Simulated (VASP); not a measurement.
A run of VASP 6.6.1 is set up as follows.

The input POSCAR:

```
Mg
1.0
    3.1437856987      0.0000000000      0.0000000000
   -1.5718438700      2.7225636720      0.0000000000
    0.0000000000      0.0000000000      5.1039375022
Mg
2
Direct
    0.3333333333      0.6666666667      0.2500000000
    0.6666666667      0.3333333333      0.7500000000
```

The input INCAR.step1:

```
SYSTEM = Mg
ALGO = Normal
EDIFF = 1E-5
ENCUT = 660
GGA = PE
GGA_COMPAT = .False.
ISMEAR = 0
LASPH = .True.
LCHARG = .False.
LREAL = .False.
LWAVE = .True.
NBANDS = 9
NELM = 120
PREC = Accurate
SIGMA = 0.1
```

Contents of INCAR.step2:

```
SYSTEM = Mg
ALGO = Normal
EDIFF = 1E-6
ENCUT = 660
GGA_COMPAT = .False.
ISIF = 2
ISMEAR = 0
ISTART = 1
LASPH = .True.
LCHARG = .False.
LMIXTAU = .True.
LREAL = .False.
LWAVE = .False.
METAGGA = R2SCAN
NBANDS = 9
NELM = 120
PREC = Accurate
SIGMA = 0.1
```

Contents of KPOINTS:

```
k-points
0
Gamma
  8 8 5
  0 0 0
```

Potentials or basis: VASP PAW PBE potentials, release 64 (Mg).

Run with:

```sh
$ cat potpaw_PBE.64/Mg/POTCAR > POTCAR
$ cp INCAR.step1 INCAR
$ mpirun -np 1 vasp_std > vasp.out
$ cp INCAR.step2 INCAR
$ mpirun -np 1 vasp_std > vasp.out
```

What does it give for the band gap on the k mesh?

Zero (bands 2 and 3 overlap by 2.23 eV).

What does it give for the pressure?

1.2 GPa.

Stress tensor (GPa, compression positive):
```
1.09 0.00 0.00
0.00 1.10 0.00
0.00 0.00 1.28
```

Caveat: the PAW data sets were made with another functional, which shifts forces and pressure a little.

The r2SCAN single point behind this (2 atoms in its input) took 80 s of wall time on one MPI rank of Intel Xeon 8481C. The host was shared, so the time is rough.
